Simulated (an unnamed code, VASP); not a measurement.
# Two plane-wave programs on SiO2

```
Si O
1.0
    -2.47196    2.47196    3.65784
     2.47196   -2.47196    3.65784
     2.47196    2.47196   -3.65784
Si O
2 4
Direct
  0.00000 0.00000 0.00000
  0.75000 0.25000 0.50000
  0.97336 0.62500 0.84836
  0.37500 0.22336 0.34836
  0.77664 0.12500 0.15164
  0.87500 0.02664 0.65164
```

Alike in both runs: task single point; functional HF; k mesh 4 × 4 × 4; no spin polarisation.

|  | VASP | unnamed code |
| --- | --- | --- |
| version | VASP 6.6.1 | unnamed code |
| potentials or method | VASP PAW PBE potentials, release 64 (Si, O) | plane waves, PAW |
| plane-wave cutoff (eV) | 520 | 420 |
| occupations | gaussian, width 0.01 eV | fixed |
| valence electrons in the cell | 32 | 32 |

|  | VASP | unnamed code | unnamed code less VASP |
| --- | --- | --- | --- |
| gap on the k mesh at the Fermi level (eV) | 15.99 | 15.95 | -0.043 |
| pressure (GPa) | -4.9 | -4.4 | +0.48 |
| traceless stress, the component that is largest in VASP (GPa) | 0.27 | 0.24 | -0.039 |
| rms of the force components (eV/Å) | 0.243 | 0.227 | -0.0161 |

VASP's potentials were made for PBE, not for HF. Atom by atom the forces differ by 0.016 eV/Å (rms over components). The unnamed code's warnings: stress exchange threshold loose, stress scf threshold loose.

The k mesh is coarse, so the values compare programs but aren't converged.

Time and hardware:

|  | VASP | unnamed code |
| --- | --- | --- |
| wall time | not given | 35 s |
| run on | 1 core | 2 threads |
| processor | Intel Xeon 6975P-C (Granite Rapids) | AMD EPYC 7R13 (Zen 3) |
| GPUs | none | 1 NVIDIA H100 GPU |
| launch command | `mpirun -np 1 vasp_std > vasp.out` | not recorded |

Each run was timed once on a host shared with other jobs, which can slow it. A time includes anything else that the run computed. The unnamed code was a development build. These times show the scale of the cost.
